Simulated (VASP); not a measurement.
# SnSe2 in VASP: settings compared, part 2 of 2

VASP 6.6.1.

## 4. Single point, PBE

This run uses another cell than the first one.

INCAR

```
PREC = Accurate
ENCUT = 520
EDIFF = 1E-7
ISMEAR = -1
SIGMA = 0.02
LREAL = False
LASPH = True
NELM = 60
ALGO = Normal
ISIF = 2
LWAVE = False
LCHARG = True
LDIPOL = True
IDIPOL = 3
DIPOL = 0.5 0.5 0.299
GGA = PE
LELF = True
LVHAR = True
LVACPOTAV = True
NBANDS = 20
```

KPOINTS

```
regular mesh
0
Gamma
  12 12 1
```

POSCAR

```
SnSe2
1.0
    3.8662230670      0.0000000000      0.0000000000
   -1.9331115335      3.3482473927      0.0000000000
    0.0000000000      0.0000000000     30.0650267632
Sn Se
1 2
Direct
    0.0000000000      0.0000000000      0.2993511388
    0.3333333333      0.6666666667      0.3524377658
    0.6666666667      0.3333333333      0.2462645118
```

Potentials or basis: VASP PAW PBE potentials, release 64 (Sn_d, Se).

Launch:

```
> cat potpaw_PBE.64/Sn_d/POTCAR potpaw_PBE.64/Se/POTCAR > POTCAR
> mpirun -np 1 vasp_std > vasp.out
```

OUTCAR:

```text
PREC = Accurate
   ENCUT = 520
   EDIFF = 1E-7
   ISMEAR = -1
   LREAL = False
   LASPH = True
   NELM = 60
   ISIF = 2
   GGA = PE

 ion  position               nearest neighbor table
   1  0.000  0.000  0.299-   2 2.74   3 2.74   2 2.74   3 2.74   3 2.74   2 2.74
   2  0.333  0.667  0.352-   1 2.74   1 2.74   1 2.74
   3  0.667  0.333  0.246-   1 2.74   1 2.74   1 2.74

  LATTYP: Found a hexagonal cell.
 ALAT       =     3.8662230670
 C/A-ratio  =     7.7763300881

  Lattice vectors:

[... 629 lines left out ...]
  Direction    XX          YY          ZZ          XY          YZ          ZX
  --------------------------------------------------------------------------------------
  -------------------------------------------------------------------------------------
  Total        0.0534161      0.0534161      0.0230802     -0.0000000      0.0000000      0.0000000
  in kB        0.2198957      0.2198957      0.0950131     -0.0000000      0.0000000      0.0000000
  external PRESSURE =       0.1782682 kB  Pullay stress =       0.0000000 kB

 VOLUME and BASIS-vectors are now :
 -----------------------------------------------------------------------------
  energy-cutoff  :      520.00
  volume of cell :      389.19
      direct lattice vectors                 reciprocal lattice vectors
     3.866223067  0.000000000  0.000000000     0.258650363  0.149331857  0.000000000
    -1.933111533  3.348247393  0.000000000     0.000000000  0.298663713  0.000000000
     0.000000000  0.000000000 30.065026763     0.000000000  0.000000000  0.033261238

 POSITION                                       TOTAL-FORCE (eV/Angst)
 -----------------------------------------------------------------------------------
      0.00000      0.00000      9.00000        -0.000000     -0.000000     -0.000000
     -0.00000      2.23216     10.59605        -0.000000      0.000000      0.010601
      1.93311      1.11608      7.40395         0.000000      0.000000     -0.010601
 -----------------------------------------------------------------------------------
    total drift:                               -0.000000     -0.000000      0.000004

  FREE ENERGIE OF THE ION-ELECTRON SYSTEM (eV)
  ---------------------------------------------------
  free  energy   TOTEN  =       -11.8638185995 eV

  energy  without entropy=      -11.8638185993  energy(sigma->0) =      -11.86381860

 vacuum level on the upper side and lower side of the slab         2.002         2.002
```

It took 2.3 min on 1 thread of Intel Xeon 6975P-C (Granite Rapids), shared host; peak memory 0.56 GiB.

Results:

| Quantity | Value |
| --- | --- |
| Free energy | -11.8638 eV |
| Largest force | 0.011 eV/Å |
| Band gap on the k mesh | 0.79 eV (least direct gap 1.10 eV) |
| Ionisation potential of the upper face | 6.05 eV |

Forces on the atoms (eV/Å):
```
Sn   0.000  0.000  0.000
Se   0.000  0.000  0.011
Se   0.000  0.000 -0.011
```

Caveat: spin-orbit coupling is left out, which moves the levels of the heavy elements.

## 5. Single point, r2SCAN

POSCAR

```
SnSe2
1.0
    3.8351933202      0.0000000000      0.0000000000
   -1.9175966601      3.3213748437      0.0000000000
    0.0000000000      0.0000000000     30.0650267632
Sn Se
1 2
Direct
    0.0000000000      0.0000000000      0.2993511388
    0.3333333333      0.6666666667      0.3516920135
    0.6666666667      0.3333333333      0.2470102641
```

INCAR.step1

```
PREC = Accurate
ENCUT = 520
ISMEAR = -1
SIGMA = 0.02
LREAL = False
LASPH = True
NELM = 80
LDIPOL = True
IDIPOL = 3
DIPOL = 0.5 0.5 0.299
NBANDS = 20
GGA = PE
ALGO = Normal
EDIFF = 1E-4
LWAVE = True
LCHARG = False
```

INCAR.step2

```
PREC = Accurate
ENCUT = 520
EDIFF = 1E-6
ISMEAR = -1
SIGMA = 0.02
LREAL = False
LASPH = True
NELM = 80
ALGO = Normal
ISIF = 2
LWAVE = False
LCHARG = False
LDIPOL = True
IDIPOL = 3
DIPOL = 0.5 0.5 0.299
METAGGA = R2SCAN
LMIXTAU = True
NBANDS = 20
ISTART = 1
```

KPOINTS

```
Automatic mesh
0
Gamma
  12 12 1
```

Launch:

```
> cat potpaw_PBE.64/Sn_d/POTCAR potpaw_PBE.64/Se/POTCAR > POTCAR
> cp INCAR.step1 INCAR
> mpirun -np 1 vasp_std > vasp.out
> cp INCAR.step2 INCAR
> mpirun -np 1 vasp_std > vasp.out
```

Run time: 9.2 min. Hardware: 1 thread of Intel Xeon 6975P-C (Granite Rapids), shared host; peak memory 0.58 GiB.

It converged, with:

* Free energy: -54.5858 eV
* Largest force: 0.013 eV/Å
* Band gap on the k mesh: 1.14 eV (least direct gap 1.46 eV)

Forces on the atoms (eV/Å):
```
Sn   0.000  0.000  0.000
Se   0.000  0.000  0.013
Se   0.000  0.000 -0.013
```

Levels at points of the mesh, in eV from the valence-band top:
| k point | band 10 | band 11 | band 12 | band 13 | band 14 | band 15 | band 16 | band 17 |
| --- | --- | --- | --- | --- | --- | --- | --- | --- |
| (0.00, 0.00, 0.00) | -0.50 | -0.50 | -0.09 | -0.09 | 2.05 | 3.64 | 5.05 | 5.05 |
| (0.50, 0.00, 0.00) | -2.31 | -2.27 | -0.66 | -0.32 | 1.14 | 4.66 | 6.08 | 6.26 |

Caveat: the PAW data sets were made with another functional, which shifts forces and pressure a little; spin-orbit coupling is left out, which moves the levels of the heavy elements.

## 6. The runs side by side

| level | potentials or basis | cell | smearing | gap on the mesh (eV) | largest force (eV/Å) |
| --- | --- | --- | --- | --- | --- |
| PBE | VASP PAW PBE potentials, release 64 (Sn_d, Se) | a = 3.835, b = 3.835, c = 30.065 Å, angles 90.0, 90.0, 120.0°, 3 atoms, atomic positions A | fermi-dirac 0.02 eV | 0.85 | 0.32 |
| LDA | VASP PAW LDA potentials, release 64 (Sn_d, Se) | a = 3.835, b = 3.835, c = 30.065 Å, angles 90.0, 90.0, 120.0°, 3 atoms, atomic positions A | gaussian 0.01 eV | 0.73 | 0.14 |
| PBE | VASP PAW PBE potentials, release 64 (Sn_d, Se) | a = 3.866, b = 3.866, c = 30.065 Å, angles 90.0, 90.0, 120.0°, 3 atoms, atomic positions B | fermi-dirac 0.02 eV | 0.79 | 0.01 |
| r2SCAN | VASP PAW PBE potentials, release 64 (Sn_d, Se) | a = 3.835, b = 3.835, c = 30.065 Å, angles 90.0, 90.0, 120.0°, 3 atoms, atomic positions A | fermi-dirac 0.02 eV | 1.14 | 0.01 |

Alike in all rows: task single point; no spin polarisation; k mesh 12 × 12 × 1; cutoff (eV) 520.

Caveats: spin-orbit coupling is left out, which moves the levels of the heavy elements; the PAW data sets were made with another functional, which shifts forces and pressure a little (at least some runs).

Total energies depend on the potentials used, so only differences within one code and one set of settings carry meaning.
